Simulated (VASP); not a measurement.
Crystal: TiSeF2.

```
CELL_PARAMETERS angstrom
3.03943 0.00000 0.00000
1.13404 4.45756 0.00000
1.40724 1.48414 4.96590
ATOMIC_POSITIONS crystal
Ti 0.00000 0.00000 0.50000
Se 0.00000 0.50000 0.00000
F 0.50000 0.00000 0.50000
F 0.00000 0.00000 0.00000
```

The cell was generated, and may not be a known phase.

* Program: VASP 6.6.1
* Task: relaxation of cell and atoms
* Functional: PBE
* Potentials or basis: VASP PAW PBE potentials, release 64 (Ti_sv, Se, F)
* Cutoff: 600 eV
* k mesh: 5 × 3 × 3
* Occupations: gaussian, width 0.15 eV
* Spin: collinear spin
* Starting moments: [1.0, 0.0, 0.0, 0.0] μB

At the start: pressure 46.6 GPa; volume 16.82 Å³/atom.

Where does the relaxation end?

Over 22 steps the energy falls by 2376.3 meV/atom and the volume is 17.97 Å³/atom (+6.8 %); space group P-1 (No. 2, to 0.1 Å) before and after; moment 0.00 μB per cell.

Step by step:
```tsv
step	energy change (eV)	largest force (eV/Å)	pressure (GPa)	volume (Å³)
1	0.0000	0.0000	46.61	67.28
2	0.2759	0.0000	-27.90	110.76
3	-6.2969	0.0000	-10.41	87.54
4	-6.4346	0.0000	-8.47	85.61
5	-6.4902	0.0000	-5.53	83.11
6	-6.4916	0.0000	-5.92	83.42
7	-7.2413	0.0000	-2.94	76.41
8	-7.5769	0.0000	2.55	71.09
9	-7.5902	0.0000	5.86	69.01
10	-8.0858	0.0000	5.76	68.75
11	-8.5448	0.0000	15.15	64.32
12	-8.7469	0.0000	11.36	65.93
13	-9.1748	0.0000	2.18	69.83
14	-9.1930	0.0000	-0.85	71.35
15	-9.1960	0.0000	-0.13	70.98
16	-9.3445	0.0000	0.26	71.11
17	-9.4494	0.0000	1.12	71.20
18	-9.4510	0.0000	1.30	71.20
19	-9.4913	0.0000	-0.14	72.01
20	-9.5009	0.0000	-1.29	72.65
21	-9.5009	0.0000	-1.23	72.62
22	-9.5052	0.0000	0.01	71.88
```

Final structure:
```
CELL_PARAMETERS angstrom
3.78680 -0.13714 -0.54043
1.10483 5.78922 -0.16938
1.03320 2.10957 3.10434
ATOMIC_POSITIONS crystal
Ti 0.00000 0.00000 0.50000
Se 0.00000 0.50000 0.00000
F 0.50000 0.00000 0.50000
F 0.00000 0.00000 0.00000
```

Caveat: the k points lie up to 0.55 Å⁻¹ apart in the final cell; a cell axis changed by over 15 % at a fixed basis, so the end point is rough.

Time and hardware: the PBE cell relaxation behind this (4 atoms in its input) took 36 min of wall time on one MPI rank of virtual AMD Turin. Command: `mpirun -np 1 vasp_std > vasp.out`. The host was shared, so the time is rough.
